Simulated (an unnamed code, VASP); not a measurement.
**N in VASP and in the unnamed code**

```xyz
4
Lattice="3.3973 -2.2636 0.0000 3.3973 2.2636 0.0000 0.0000 0.0000 7.6425" Properties=species:S:1:pos:R:3 pbc="T T T"
N     3.3973   -1.8406    0.3514
N     3.3973   -0.4229    4.1727
N     3.3973    1.8406    7.2911
N     3.3973    0.4229    3.4698
```

Alike in both runs: task relaxation of cell and atoms; functional PBEsol; k mesh 6 × 6 × 4; occupations gaussian, width 0.02 eV; no spin polarisation.

|  | VASP | unnamed code |
| --- | --- | --- |
| version | VASP 6.6.1 | unnamed code |
| potentials or method | VASP PAW PBE potentials, release 64 (N), cutoff 600 eV | scalar-relativistic, plane waves, PAW |
| valence electrons in the cell | 20 | 20 |

The unnamed code gave:

```
gap on the k mesh at the Fermi level, each at its own relaxed structure (eV) : 7.74
relaxed volume (Å³/atom)                                                     : 29.39
relaxed length of the cell vector where the two differ most in proportion (Å)              : 7.642
```

What did VASP give for the same quantities?

gap on the k mesh at the Fermi level, each at its own relaxed structure (eV): 7.37; relaxed volume (Å³/atom): 24.88; relaxed length of the cell vector where the two differ most in proportion (Å): 7.127.

VASP's potentials were made for PBE, not for PBEsol. One of these differences is far larger than is usual between the two programs; its cause wasn't traced.

Noted on VASP's run: the standard files for N, O and F lose accuracy on very short bonds; the volume moved by over 15 %.
